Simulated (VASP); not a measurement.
# TaN (Fm-3m) in VASP: a series of runs

Runs on TaN. Level: PBE. Tasks: single point, relaxation of cell and atoms.

All numbers are computed with VASP 6.6.1; they aren't measurements. Logs are shortened: lines on timing, memory, paths and dates and some standing lists are left out, and cuts for length are marked.

## (1) The cell of the first run

It takes space group Fm-3m (No. 225, cubic). The conventional cell has a = 4.418 Å, b = 4.418 Å, c = 4.418 Å, α = 90.00°, β = 90.00°, γ = 90.00°. Ta (site symmetry m-3m) has 6 N at 2.21 Å within 2.9 Å. N (site symmetry m-3m) has 6 Ta at 2.21 Å within 2.9 Å.

## (2) Single point, PBE

INCAR

```
SYSTEM = TaN
PREC = Accurate ; ENCUT = 600
EDIFF = 1E-6 ; ISMEAR = 0
SIGMA = 0.1 ; LREAL = .False.
LASPH = .True. ; NELM = 120
ALGO = Normal ; ISIF = 2
LWAVE = .False. ; LCHARG = .False.
GGA = PE ; NBANDS = 15
GGA_COMPAT = .False.
```

KPOINTS

```
regular mesh
0
Gamma
  16 16 16
  0 0 0
```

POSCAR

```
TaN
1.0
    0.0000000000      2.2089515849      2.2089515849
    2.2089515849      0.0000000000      2.2089515849
    2.2089515849      2.2089515849      0.0000000000
Ta N
1 1
Direct
    0.5000000000      0.5000000000      0.5000000000
    0.0000000000      0.0000000000      0.0000000000
```

Potentials or basis: VASP PAW PBE potentials, release 64 (Ta_pv, N).

Launch:

```
cat potpaw_PBE.64/Ta_pv/POTCAR potpaw_PBE.64/N/POTCAR > POTCAR
mpirun -np 1 vasp_std > vasp.out
```

OUTCAR:

```text
SYSTEM = TaN
   PREC = Accurate
   ENCUT = 600
   EDIFF = 1E-6
   ISMEAR = 0
   LREAL = .False.
   LASPH = .True.
   NELM = 120
   ISIF = 2
   GGA = PE

 ion  position               nearest neighbor table
   1  0.500  0.500  0.500-   2 2.21   2 2.21   2 2.21   2 2.21   2 2.21   2 2.21
   2  0.000  0.000  0.000-   1 2.21   1 2.21   1 2.21   1 2.21   1 2.21   1 2.21

  LATTYP: Found a face centered cubic cell.
 ALAT       =     4.4179031698

  Lattice vectors:

 A1 = (   0.0000000000,   2.2089515849,   2.2089515849)
 A2 = (   2.2089515849,   0.0000000000,   2.2089515849)
 A3 = (   2.2089515849,   2.2089515849,   0.0000000000)

Analysis of symmetry for initial positions (statically):
=====================================================================
 Subroutine PRICEL returns:
 Original cell was already a primitive cell.

 Routine SETGRP: Setting up the symmetry group for a
 face centered cubic supercell.

 Subroutine GETGRP returns: Found 48 space group operations
 (whereof 48 operations were pure point group operations)
 out of a pool of 48 trial point group operations.

The static configuration has the point symmetry O_h .

Analysis of symmetry for dynamics (positions and initial velocities):
=====================================================================
 Subroutine PRICEL returns:
 Original cell was already a primitive cell.

 Routine SETGRP: Setting up the symmetry group for a
 face centered cubic supercell.

 Subroutine GETGRP returns: Found 48 space group operations
 (whereof 48 operations were pure point group operations)
 out of a pool of 48 trial point group operations.

The dynamic configuration has the point symmetry O_h .

 Subroutine INISYM returns: Found 48 space group operations
 (whereof 48 operations are pure point group operations),
 and found     1 'primitive' translations

----------------------------------------------------------------------------------------

                                     Primitive cell

  volume of cell :      21.5570

  direct lattice vectors                    reciprocal lattice vectors
     0.000000000  2.208951585  2.208951585    -0.226351724  0.226351724  0.226351724
     2.208951585  0.000000000  2.208951585     0.226351724 -0.226351724  0.226351724
     2.208951585  2.208951585  0.000000000     0.226351724  0.226351724 -0.226351724

  length of vectors
     3.123929290  3.123929290  3.123929290     0.392052687  0.392052687  0.392052687

  position of ions in fractional coordinates (direct lattice)
     0.500000000  0.500000000  0.500000000
     0.000000000  0.000000000  0.000000000

  ion indices of the primitive-cell ions
   primitive index   ion index
                 1           1
                 2           2

[... 88 lines left out ...]
   IALGO  =     38    algorithm
   IMIX   =      4    mixing-type and parameters
     AMIX     =   0.40;   BMIX     =  1.00
     AMIX_MAG =   1.60;   BMIX_MAG =  1.00
  volume/ion in A,a.u.               =      10.78        72.74
  Fermi-wavevector in a.u.,A,eV,Ry     =   1.482240  2.801028 29.892495  2.197036
  Thomas-Fermi vector in A             =   2.596051
   LORBIT       =      0    0 simple, 1 ext, 2 COOP (PROOUT), +10 PAW based schemes
   GGA     = PE    functional components
   LHFCALC =     F    Hartree Fock is set to
   AEXX    =    0.0000 exact exchange contribution
   IVDW    =     0    specifies the selected vdW correction
   LEPSILON=     F    determine dielectric tensor
   LRPA    =     F    only Hartree local field effects (RPA)
 non-spin polarized calculation
 Gauss-broadening in eV      SIGMA  =   0.10
  energy-cutoff  :      600.00
  volume of cell :       21.56
 maximum number of plane-waves:       736
 NGX is ok and might be reduce to    28

 number of electron      15.9999999 magnetization

 Free energy of the ion-electron system (eV)
  ---------------------------------------------------
  ext. energy  EPLUGINS =         0.00000000
  ---------------------------------------------------
  free energy    TOTEN  =       -21.82870962 eV

  energy without entropy =      -21.82292149  energy(sigma->0) =      -21.82581555

 E-fermi :   9.3837     XC(G=0): -13.3619

 val. band max:        9.3749718986   @ k =  -0.2500   0.3750   0.1250
 cond. band min:       9.3888948773   @ k =  -0.3125   0.3125   0.1250
 fundamental gap:      0.0139229787
 Fermi energy:         9.3837298209

 k-point     1 :       0.0000    0.0000    0.0000
  band No.  band energies     occupation
      1     -26.4119      2.00000
      2     -26.4119      2.00000
      3     -26.4119      2.00000
      4      -9.3599      2.00000
      5       5.6037      2.00000
      6       5.6037      2.00000
      7       5.6037      2.00000
      8       7.3232      2.00000
      9       7.3232      2.00000
     10       7.3232      2.00000
     11       9.4524      0.33157
     12       9.4524      0.33156
     13      10.7931      0.00000
     14      18.7915      0.00000
[... 401 lines left out ...]
      2     -26.4329      2.00000
      3     -26.4141      2.00000
      4      -9.1187      2.00000
      5       4.4072      2.00000
      6       4.7345      2.00000
      7       5.0708      2.00000
      8       7.4949      2.00000
      9       7.7049      2.00000
     10       8.0104      2.00000
     11       9.8514      0.00000
     12      10.7059      0.00000
     13      11.6151      0.00000
     14      19.5404      0.00000
     15      21.7248      0.00000

 [... further k-points ...]

------------------------ aborting loop because EDIFF is reached ----------------------------------------

  FORCE on cell =-STRESS in cart. coord.  units (eV):
  Direction    XX          YY          ZZ          XY          YZ          ZX
  --------------------------------------------------------------------------------------
  -------------------------------------------------------------------------------------
  Total        0.0706451      0.0706451      0.0706451      0.0000000      0.0000000      0.0000000
  in kB        5.2505376      5.2505376      5.2505376      0.0000000      0.0000000      0.0000000
  external PRESSURE =       5.2505376 kB  Pullay stress =       0.0000000 kB

 VOLUME and BASIS-vectors are now :
 -----------------------------------------------------------------------------
  energy-cutoff  :      600.00
  volume of cell :       21.56
      direct lattice vectors                 reciprocal lattice vectors
     0.000000000  2.208951585  2.208951585    -0.226351724  0.226351724  0.226351724
     2.208951585  0.000000000  2.208951585     0.226351724 -0.226351724  0.226351724
     2.208951585  2.208951585  0.000000000     0.226351724  0.226351724 -0.226351724

 POSITION                                       TOTAL-FORCE (eV/Angst)
 -----------------------------------------------------------------------------------
      2.20895      2.20895      2.20895         0.000000     -0.000000     -0.000000
      0.00000      0.00000      0.00000         0.000000      0.000000      0.000000
 -----------------------------------------------------------------------------------
    total drift:                                0.000000      0.000000      0.000000

  FREE ENERGIE OF THE ION-ELECTRON SYSTEM (eV)
  ---------------------------------------------------
  free  energy   TOTEN  =       -21.8287096180 eV

  energy  without entropy=      -21.8229214865  energy(sigma->0) =      -21.82581555
```

OSZICAR:

```text
N       E                     dE             d eps       ncg     rms          rms(c)
DAV:   1     0.970451920465E+02    0.97045E+02   -0.95998E+03  4350   0.126E+03
DAV:   2    -0.218047941656E+02   -0.11885E+03   -0.11175E+03  5421   0.327E+02
DAV:   3    -0.248506946779E+02   -0.30459E+01   -0.30237E+01  4847   0.492E+01
DAV:   4    -0.248631535171E+02   -0.12459E-01   -0.12455E-01  5680   0.333E+00
DAV:   5    -0.248632378999E+02   -0.84383E-04   -0.84382E-04  4876   0.251E-01    0.234E+01
DAV:   6    -0.219229001335E+02    0.29403E+01   -0.54628E+00  5501   0.271E+01    0.955E+00
DAV:   7    -0.218632750731E+02    0.59625E-01   -0.59712E-01  4840   0.637E+00    0.676E+00
DAV:   8    -0.218368001349E+02    0.26475E-01   -0.16033E-01  5197   0.349E+00    0.178E+00
DAV:   9    -0.218287744008E+02    0.80257E-02   -0.22163E-02  5064   0.127E+00    0.334E-01
DAV:  10    -0.218287605274E+02    0.13873E-04   -0.14864E-03  5127   0.403E-01    0.817E-02
DAV:  11    -0.218287098196E+02    0.50708E-04   -0.88775E-05  5072   0.112E-01    0.214E-02
DAV:  12    -0.218287096180E+02    0.20160E-06   -0.84656E-06  5141   0.277E-02
   1 F= -.21828710E+02 E0= -.21825816E+02  d E =-.578813E-02
```

It took 52 s on 1 thread of Intel Xeon 8481C, shared host; peak memory 0.2 GiB.

Results:

```
Free energy            : -21.8287 eV
Pressure               : 0.5 GPa
Band gap on the k mesh : zero (bands 8 and 9 overlap by 3.93 eV)
```

Levels at points of the mesh, in eV from the Fermi level:
```tsv
k point	band 5	band 6	band 7	band 8	band 9	band 10	band 11	band 12
(0.00, 0.00, 0.00)	-3.78	-3.78	-3.78	-2.06	-2.06	-2.06	0.07	0.07
(0.50, 0.00, 0.00)	-10.26	-7.47	-7.47	1.87	1.87	1.96	3.79	7.39
(0.50, 0.50, 0.00)	-6.61	-5.37	-4.60	-4.60	2.08	3.47	3.47	4.40
```

Caveat: spin-orbit coupling is left out, which moves the levels of the heavy elements.

## (3) Relaxation of cell and atoms, PBE

This run uses another cell than the first one, of 10.90 Å³/atom.

INCAR

```
SYSTEM = TaN
PREC = Accurate
ENCUT = 600
EDIFF = 1E-7
ISMEAR = 0
SIGMA = 0.1
LREAL = .FALSE.
LASPH = .TRUE.
NELM = 120
ALGO = Normal
ISIF = 3
LWAVE = .FALSE.
LCHARG = .FALSE.
GGA = PE
IBRION = 2
NSW = 50
EDIFFG = -0.003
GGA_COMPAT = .FALSE.
NELMIN = 4
```

KPOINTS

```
regular mesh
0
G
  16 16 16
  0 0 0
```

POSCAR

```
TaN
1.0
    0.0000000000      2.2174649028      2.2174649028
    2.2174649028      0.0000000000      2.2174649028
    2.2174649028      2.2174649028      0.0000000000
Ta N
1 1
Direct
    0.5000000000      0.5000000000      0.5000000000
    0.0000000000      0.0000000000      0.0000000000
```

Potentials or basis: VASP PAW PBE potentials, release 64 (Ta_pv, N).

Launch:

```
cat potpaw_PBE.64/Ta_pv/POTCAR potpaw_PBE.64/N/POTCAR > POTCAR
mpirun -np 1 vasp_std > vasp.out
```

OUTCAR:

```text
SYSTEM = TaN
   PREC = Accurate
   ENCUT = 600
   EDIFF = 1E-7
   ISMEAR = 0
   LREAL = .FALSE.
   LASPH = .TRUE.
   NELM = 120
   ISIF = 3
   GGA = PE
   IBRION = 2
   NSW = 50
   EDIFFG = -0.003
   NELMIN = 4

 ion  position               nearest neighbor table
   1  0.500  0.500  0.500-   2 2.22   2 2.22   2 2.22   2 2.22   2 2.22   2 2.22
   2  0.000  0.000  0.000-   1 2.22   1 2.22   1 2.22   1 2.22   1 2.22   1 2.22

  LATTYP: Found a face centered cubic cell.
 ALAT       =     4.4349298056

  Lattice vectors:

 A1 = (   0.0000000000,   2.2174649028,   2.2174649028)
 A2 = (   2.2174649028,   0.0000000000,   2.2174649028)
 A3 = (   2.2174649028,   2.2174649028,   0.0000000000)

Analysis of symmetry for initial positions (statically):
=====================================================================
 Subroutine PRICEL returns:
[... 269 lines left out ...]
      6       5.5898      2.00000
      7       5.5898      2.00000
      8       7.3093      2.00000
      9       7.3093      2.00000
     10       7.3093      2.00000
     11       9.4336      0.33308
     12       9.4336      0.33307
[... 331 lines left out ...]
 k-point    24 :      -0.0625    0.0625    0.0000
  band No.  band energies     occupation
      1     -26.5120      2.00000
      2     -26.4543      2.00000
      3     -26.4356      2.00000
      4      -9.1246      2.00000
      5       4.3945      2.00000
      6       4.7226      2.00000
      7       5.0580      2.00000
      8       7.4806      2.00000
      9       7.6899      2.00000
     10       7.9947      2.00000
     11       9.8306      0.00000
     12      10.6843      0.00000

 [... further k-points ...]

------------------------ aborting loop because EDIFF is reached ----------------------------------------

  FORCE on cell =-STRESS in cart. coord.  units (eV):
  Direction    XX          YY          ZZ          XY          YZ          ZX
  --------------------------------------------------------------------------------------
  -------------------------------------------------------------------------------------
  Total        0.0000871      0.0000871      0.0000871     -0.0000000     -0.0000000      0.0000000
  in kB        0.0064654      0.0064654      0.0064654     -0.0000000     -0.0000000      0.0000000
  external PRESSURE =       0.0064654 kB  Pullay stress =       0.0000000 kB
[... 17 lines left out ...]
  FREE ENERGIE OF THE ION-ELECTRON SYSTEM (eV)
  ---------------------------------------------------
  free  energy   TOTEN  =       -21.8291556253 eV

  energy  without entropy=      -21.8233576108  energy(sigma->0) =      -21.82625662

 reached required accuracy - stopping structural energy minimisation
```

CONTCAR:

```text
TaN
   1.00000000000000
    -0.0000000000000000    2.2101578869961762    2.2101578869961762
     2.2101578869961762    0.0000000000000000    2.2101578869961762
     2.2101578869961762    2.2101578869961762    0.0000000000000000
  Ta              N
     1     1
Direct
     0.5000000000000000    0.5000000000000000    0.5000000000000000
     0.0000000000000000    0.0000000000000000    0.0000000000000000

  0.00000000E+00  0.00000000E+00  0.00000000E+00
  0.00000000E+00  0.00000000E+00  0.00000000E+00
```

It took 1.8 min on 1 thread of Intel Xeon 8481C, shared host; peak memory 0.21 GiB.

What came out:

| Property | Result |
| --- | --- |
| Free energy | -21.8292 eV |
| Relaxed volume | 10.80 Å³/atom |
| Relaxed cell | a = 3.126 Å, b = 3.126 Å, c = 3.126 Å, α = 60.00°, β = 60.00°, γ = 60.00° |
| Space group after relaxing (to 0.1 Å) | Fm-3m (No. 225) |
| Energy gained by relaxing | 1.1 meV/atom |
| Ionic steps | 3 |
| Pressure after relaxing | 0.0 GPa |
| Band gap on the k mesh | zero (bands 8 and 9 overlap by 3.92 eV) |

Step by step:
| step | energy change (eV) | largest force (eV/Å) | pressure (GPa) | volume (Å³) |
| --- | --- | --- | --- | --- |
| 1 | 0.0000 | 0.0000 | -3.21 | 21.81 |
| 2 | 0.0086 | 0.0000 | 7.59 | 21.12 |
| 3 | -0.0022 | 0.0000 | 0.00 | 21.59 |

Final structure:
```yaml
crystal:
  lattice:
    - [0.00000, 2.21016, 2.21016]
    - [2.21016, 0.00000, 2.21016]
    - [2.21016, 2.21016, 0.00000]
  atoms:
    - { symbol: Ta, position: [0.50000, 0.50000, 0.50000] }
    - { symbol: N, position: [0.00000, 0.00000, 0.00000] }
```

Caveat: the highest band is partly filled, so the run has too few bands; spin-orbit coupling is left out, which moves the levels of the heavy elements.
